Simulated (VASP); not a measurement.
# PrBiC (P4/mmm) in VASP: single point with PBE

Aim: the single point of PrBiC with PBE.

Everything below comes from runs of VASP 6.6.1. Logs are shortened: lines on timing, memory, paths and dates and some standing lists are left out, and cuts for length are marked.

**1. The cell of the first run**

It takes space group P4/mmm (No. 123, tetragonal). The conventional cell has a = 3.792 Å, b = 3.792 Å, c = 6.286 Å, α = 90.00°, β = 90.00°, γ = 90.00°. Within 3.5 Å of Pr (site symmetry 4/mmm) lie 4 C at 2.68 Å and 2 Bi at 3.14 Å. Within 4.1 Å of Bi (site symmetry 4/mmm) lie 2 Pr at 3.14 Å and 4 Bi at 3.79 Å. Within 3.5 Å of C (site symmetry 4/mmm) lie 4 Pr at 2.68 Å.

**2. Single point, PBE**

INCAR

```
  PREC = Accurate
  ENCUT = 520
  EDIFF = 1E-6
  ISMEAR = 0
  SIGMA = 0.1
  LREAL = False
  LASPH = True
  NELM = 60
  ALGO = Normal
  ISIF = 2
  LWAVE = False
  LCHARG = False
  GGA = PE
  NBANDS = 23
```

KPOINTS

```
regular mesh
0
Gamma
  4 4 4
```

POSCAR

```
PrBiC
1.0
    3.7921047000      0.0000000000      0.0000000000
    0.0000000000      3.7921047000      0.0000000000
    0.0000000000      0.0000000000      6.2864348700
Pr Bi C
1 1 1
Direct
    0.5000000000      0.5000000000      0.0000000000
    0.5000000000      0.5000000000      0.5000000000
    0.0000000000      0.0000000000      0.0000000000
```

Potentials or basis: VASP PAW PBE potentials, release 64 (Pr, Bi_d, C).

Started as:

```sh
> cat potpaw_PBE.64/Pr/POTCAR potpaw_PBE.64/Bi_d/POTCAR potpaw_PBE.64/C/POTCAR > POTCAR
> mpirun -np 1 vasp_std > vasp.out
```

OUTCAR:

```text
PREC = Accurate
   ENCUT = 520
   EDIFF = 1E-6
   ISMEAR = 0
   LREAL = False
   LASPH = True
   NELM = 60
   ISIF = 2
   GGA = PE

 ion  position               nearest neighbor table
   1  0.500  0.500  0.000-   3 2.68   3 2.68   3 2.68   3 2.68   2 3.14   2 3.14
   2  0.500  0.500  0.500-   1 3.14   1 3.14
   3  0.000  0.000  0.000-   1 2.68   1 2.68   1 2.68   1 2.68

  LATTYP: Found a simple tetragonal cell.
 ALAT       =     3.7921047000
 C/A-ratio  =     1.6577693306

  Lattice vectors:

 A1 = (   3.7921047000,   0.0000000000,   0.0000000000)
 A2 = (   0.0000000000,   3.7921047000,   0.0000000000)
 A3 = (   0.0000000000,   0.0000000000,   6.2864348700)

Analysis of symmetry for initial positions (statically):
=====================================================================
 Subroutine PRICEL returns:
 Original cell was already a primitive cell.

 Routine SETGRP: Setting up the symmetry group for a
 simple tetragonal supercell.

 Subroutine GETGRP returns: Found 16 space group operations
 (whereof 16 operations were pure point group operations)
 out of a pool of 16 trial point group operations.

The static configuration has the point symmetry D_4h.

Analysis of symmetry for dynamics (positions and initial velocities):
=====================================================================
 Subroutine PRICEL returns:
 Original cell was already a primitive cell.

 Routine SETGRP: Setting up the symmetry group for a
 simple tetragonal supercell.

 Subroutine GETGRP returns: Found 16 space group operations
 (whereof 16 operations were pure point group operations)
 out of a pool of 16 trial point group operations.

The dynamic configuration has the point symmetry D_4h.

 Subroutine INISYM returns: Found 16 space group operations
 (whereof 16 operations are pure point group operations),
 and found     1 'primitive' translations

----------------------------------------------------------------------------------------

                                     Primitive cell

  volume of cell :      90.3993

  direct lattice vectors                    reciprocal lattice vectors
     3.792104700  0.000000000  0.000000000     0.263705799  0.000000000  0.000000000
     0.000000000  3.792104700  0.000000000     0.000000000  0.263705799  0.000000000
[... 76 lines left out ...]
   LSORBIT =      F    spin-orbit coupling
   LASPH  =      T    aspherical Exc in radial PAW
   ENCUT  =  520.0 eV  38.22 Ry    6.18 a.u.   7.05  7.05 11.69*2*pi/ulx,y,z
   NELM   =     60;   NELMIN=  2; NELMDL= -5     # of ELM steps
   EDIFF  = 0.1E-05   stopping-criterion for ELM
   LREAL  =      F    real-space projection
   EDIFFG = 0.1E-04   stopping-criterion for IOM
   NSW    =      0    number of steps for IOM
   IBRION =     -1    ionic relax: 0-MD 1-quasi-New 2-CG
   NFREE  =      0    steps in history (QN), initial steepest desc. (CG)
   ISIF   =      2    stress and relaxation
   ISYM   =      2    0-nonsym 1-usesym 2-fastsym
   POTIM  = 0.5000    time-step for ionic-motion
   TEBEG  =    0.0;   TEEND  =   0.0 temperature during run
   PSTRESS=    0.0 pullay stress
   NELECT =      32.0000    total number of electrons
   NUPDOWN=      -1.0000    fix difference up-down
   EMIN   =  10.00;   EMAX   =-10.00  energy-range for DOS
   EFERMI =   0.00;   METHOD = LEGACY
   ISMEAR =     0;   SIGMA  =   0.10  broadening in eV -4-tet -1-fermi 0-gaus
   EFERMI_NEDOS =   21; number of points for ismear=-14 and -15
   IALGO  =     38    algorithm
   IMIX   =      4    mixing-type and parameters
     AMIX     =   0.40;   BMIX     =  1.00
     AMIX_MAG =   1.60;   BMIX_MAG =  1.00
  volume/ion in A,a.u.               =      30.13       203.35
  Fermi-wavevector in a.u.,A,eV,Ry     =   1.158074  2.188443 18.247268  1.341136
  Thomas-Fermi vector in A             =   2.294680
   LORBIT       =      0    0 simple, 1 ext, 2 COOP (PROOUT), +10 PAW based schemes
   GGA     = PE    functional components
   LHFCALC =     F    Hartree Fock is set to
   AEXX    =    0.0000 exact exchange contribution
   IVDW    =     0    specifies the selected vdW correction
   LEPSILON=     F    determine dielectric tensor
   LRPA    =     F    only Hartree local field effects (RPA)
 non-spin polarized calculation
 Gauss-broadening in eV      SIGMA  =   0.10
  energy-cutoff  :      520.00
  volume of cell :       90.40
 maximum number of plane-waves:      2458
   NGX = 15   NGY = 15   NGZ = 23

 number of electron      32.0000001 magnetization

 Free energy of the ion-electron system (eV)
  ---------------------------------------------------
  ext. energy  EPLUGINS =         0.00000000
  ---------------------------------------------------
  free energy    TOTEN  =       -15.95199681 eV

  energy without entropy =      -15.90797855  energy(sigma->0) =      -15.92998768

 E-fermi :   3.8597     XC(G=0):  -9.2117

 val. band max:        3.8429630181   @ k =   0.5000   0.2500   0.5000
 cond. band min:       3.9063159482   @ k =   0.5000   0.5000   0.0000
 fundamental gap:      0.0633529301
 Fermi energy:         3.8597276146

 k-point     1 :       0.0000    0.0000    0.0000
  band No.  band energies     occupation
      1     -31.5215      2.00000
      2     -18.4269      2.00000
      3     -18.3639      2.00000
      4     -18.2703      2.00000
      5     -18.2483      2.00000
      6     -18.2483      2.00000
[... 457 lines left out ...]
     22       4.7162      0.00000
     23       4.7162      0.00000

------------------------ aborting loop because EDIFF is reached ----------------------------------------

  FORCE on cell =-STRESS in cart. coord.  units (eV):
  Direction    XX          YY          ZZ          XY          YZ          ZX
  --------------------------------------------------------------------------------------
  -------------------------------------------------------------------------------------
  Total       -7.3484544     -7.3484544      0.4346530      0.0000000      0.0000000      0.0000000
  in kB     -130.2391422   -130.2391422      7.7035020      0.0000000      0.0000000      0.0000000
  external PRESSURE =     -84.2582608 kB  Pullay stress =       0.0000000 kB

 VOLUME and BASIS-vectors are now :
 -----------------------------------------------------------------------------
  energy-cutoff  :      520.00
  volume of cell :       90.40
      direct lattice vectors                 reciprocal lattice vectors
     3.792104700  0.000000000  0.000000000     0.263705799  0.000000000  0.000000000
     0.000000000  3.792104700  0.000000000     0.000000000  0.263705799  0.000000000
     0.000000000  0.000000000  6.286434870     0.000000000  0.000000000  0.159072673

 POSITION                                       TOTAL-FORCE (eV/Angst)
 -----------------------------------------------------------------------------------
      1.89605      1.89605      0.00000         0.000000      0.000000      0.000000
      1.89605      1.89605      3.14322         0.000000      0.000000      0.000000
      0.00000      0.00000      0.00000         0.000000      0.000000      0.000000
 -----------------------------------------------------------------------------------
    total drift:                                0.000000      0.000000      0.000000

  FREE ENERGIE OF THE ION-ELECTRON SYSTEM (eV)
  ---------------------------------------------------
  free  energy   TOTEN  =       -15.9519968077 eV

  energy  without entropy=      -15.9079785544  energy(sigma->0) =      -15.92998768
```

OSZICAR:

```text
N       E                     dE             d eps       ncg     rms          rms(c)
DAV:   1     0.332657714313E+03    0.33266E+03   -0.14098E+04   884   0.235E+03
DAV:   2     0.300991264040E+02   -0.30256E+03   -0.29309E+03  1058   0.431E+02
DAV:   3    -0.192502020486E+02   -0.49349E+02   -0.47183E+02  1385   0.206E+02
DAV:   4    -0.236255027261E+02   -0.43753E+01   -0.41000E+01  1487   0.510E+01
[... 14 lines left out ...]
DAV:  19    -0.159520364942E+02    0.17621E-04   -0.36539E-04  1529   0.146E-01    0.104E-01
DAV:  20    -0.159520225516E+02    0.13943E-04   -0.65262E-05  1316   0.615E-02    0.116E-01
DAV:  21    -0.159520013536E+02    0.21198E-04   -0.48751E-05  1331   0.809E-02    0.540E-02
DAV:  22    -0.159519976732E+02    0.36805E-05   -0.24338E-05  1076   0.442E-02    0.255E-02
DAV:  23    -0.159519968077E+02    0.86546E-06   -0.12239E-06   732   0.192E-02
   1 F= -.15951997E+02 E0= -.15929988E+02  d E =-.440183E-01
```

Wall time 38 s (1 thread of Intel Xeon 6975P-C (Granite Rapids), shared host); peak memory 0.21 GiB.

Results:

```
Free energy            : -15.9520 eV
Pressure               : -8.4 GPa
Band gap on the k mesh : zero (band 16 reaches 3.96 eV, above the bottom of band 17 at 3.76 eV)
```

Caveat: the k points lie up to 0.41 Å⁻¹ apart; spin-orbit coupling is left out, which moves the levels of the heavy elements; without U or exact exchange the f levels are misplaced, which can close gaps and shift moments and volumes.
